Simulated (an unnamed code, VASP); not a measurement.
**One calculation of Al3S4I, two programs**

```
Al S I
1.0
    -3.70056   -0.00824   -0.38932
    -0.77117    0.15578   -7.65343
     0.00481   -9.21386    0.22838
Al S I
3 4 1
Direct
  0.03057 0.57700 0.16862
  0.61297 0.37872 0.49609
  0.03027 0.57795 0.83652
  0.93283 0.78572 0.01075
  0.52633 0.58746 0.31385
  0.18061 0.21777 0.49142
  0.52474 0.59039 0.69200
  0.16168 0.28499 0.99075
```

Change from the starting cell: cell x1, atoms moved at random (sigma 0.15 Å) and cell strained at random (1.5 %), then relaxed without symmetry.

Alike in both runs: functional PBE; k mesh 4 × 2 × 2; occupations gaussian, width 0.1 eV; no spin polarisation.

The unnamed code relaxed the structure, and its values are those at the end. VASP's run is a single point on that final structure, the one shown.

|  | VASP | unnamed code |
| --- | --- | --- |
| version | VASP 6.6.1 | unnamed code |
| potentials or method | VASP PAW PBE potentials, release 64 (Al, S, I) | scalar-relativistic, plane waves, PAW |
| plane-wave cutoff (eV) | 520 | 420 |
| valence electrons in the cell | 40 | 50 |

The unnamed code gave:

```
gap on the k mesh at the Fermi level (eV) : 2.35
least direct gap on the mesh (eV)         : 2.43
pressure (GPa)                            : 0.0
rms of the force components (eV/Å)        : 0.004
```

Problem. What did VASP give for the same quantities?

Solution. gap on the k mesh at the Fermi level (eV): 2.36; least direct gap on the mesh (eV): 2.44; pressure (GPa): 0.0; rms of the force components (eV/Å): 0.008.

VASP's potentials hold 40 valence electrons a cell and the unnamed code's 50, so a difference there can come from the potentials and not from the codes.

The k mesh is coarse, so the values compare programs but aren't converged. Spin-orbit coupling is off throughout.

Cost of the runs:

|  | unnamed code | VASP |
| --- | --- | --- |
| wall time | 40 s | not given |
| run on | 1 thread | 1 core |
| processor | AMD EPYC 9R45 (Zen 5) | Intel Xeon 6975P-C (Granite Rapids) |
| launch command | `dft run input.yaml --threads 1 --pin off --max-ram 2560MiB --backend cpu --events-out ev --progress --plain --runs-dir out` | `mpirun -np 1 vasp_std > vasp.out` |

Each run was timed once on a host shared with other jobs, which can slow it. The unnamed code's time covers its whole relaxation, of 18 steps. The unnamed code was a development build.
